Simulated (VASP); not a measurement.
Set up this calculation in VASP 6.6.1, as the native input.

* Task: single point
* Functional: PBE
* Potentials or basis: VASP PAW PBE potentials, release 64 (W_sv, S)
* Cutoff: 520 eV
* k mesh: 4 × 4 × 1
* Occupations: gaussian, width 0.1 eV
* Spin: no spin polarisation
* Dipole correction: yes
* Further INCAR settings: LREAL = Auto; ALGO = Fast; EDIFF = 1e-07; NBANDS = 129

The structure of W16S lies in POSCAR:

```
W16S
1.0
    6.3671172886      0.0000000000      0.0000000000
    0.0000000000      6.3671172886      0.0000000000
    0.0000000000      0.0000000000     20.1423120279
W S
16 1
Direct
    0.2500000000      0.2500000000      0.1985869345
    0.2500000000      0.7500000000      0.1985869345
    0.7500000000      0.2500000000      0.1985869345
    0.7500000000      0.7500000000      0.1985869345
    0.0000000000      0.0000000000      0.2776135786
    0.0000000000      0.5000000000      0.2776135786
    0.5000000000      0.0000000000      0.2776135786
    0.5000000000      0.5000000000      0.2776135786
    0.2500000000      0.2500000000      0.3599329425
    0.2500000000      0.7500000000      0.3599329425
    0.7500000000      0.2500000000      0.3599329425
    0.7500000000      0.7500000000      0.3599329425
    0.0000000000      0.0000000000      0.4290625632
    0.0000000000      0.5000000000      0.4290625632
    0.5000000000      0.0000000000      0.4290625632
    0.5000000000      0.5000000000      0.4290625632
    0.0625000000      0.1250000000      0.5297304146
```

The input as run:

INCAR

```
SYSTEM = W16S
PREC = Accurate
ENCUT = 520
EDIFF = 1E-7
ISMEAR = 0
SIGMA = 0.1
LREAL = Auto
LASPH = .TRUE.
NELM = 60
ALGO = Fast
ISIF = 2
LWAVE = .FALSE.
LCHARG = .FALSE.
LDIPOL = .TRUE.
IDIPOL = 3
DIPOL = 0.5 0.5 0.329
GGA = PE
NBANDS = 129
```

KPOINTS

```
regular mesh
0
G
  4 4 1
  0 0 0
```

Potentials or basis: VASP PAW PBE potentials, release 64 (W_sv, S).

The run is started by

```sh
$ cat potpaw_PBE.64/W_sv/POTCAR potpaw_PBE.64/S/POTCAR > POTCAR
$ mpirun -np 1 vasp_std > vasp.out
```

Results of the run:

```json
{
  "Largest force": "2.417 eV/Å",
  "Band gap on the k mesh": "zero (bands 115 and 116 overlap by 0.23 eV)"
}
```

Caveat: spin-orbit coupling is left out, which moves the levels of the heavy elements.

It took 45 min on 1 thread of AMD EPYC 9755 128-Core Processor, on a shared host, peak memory 1 GiB.
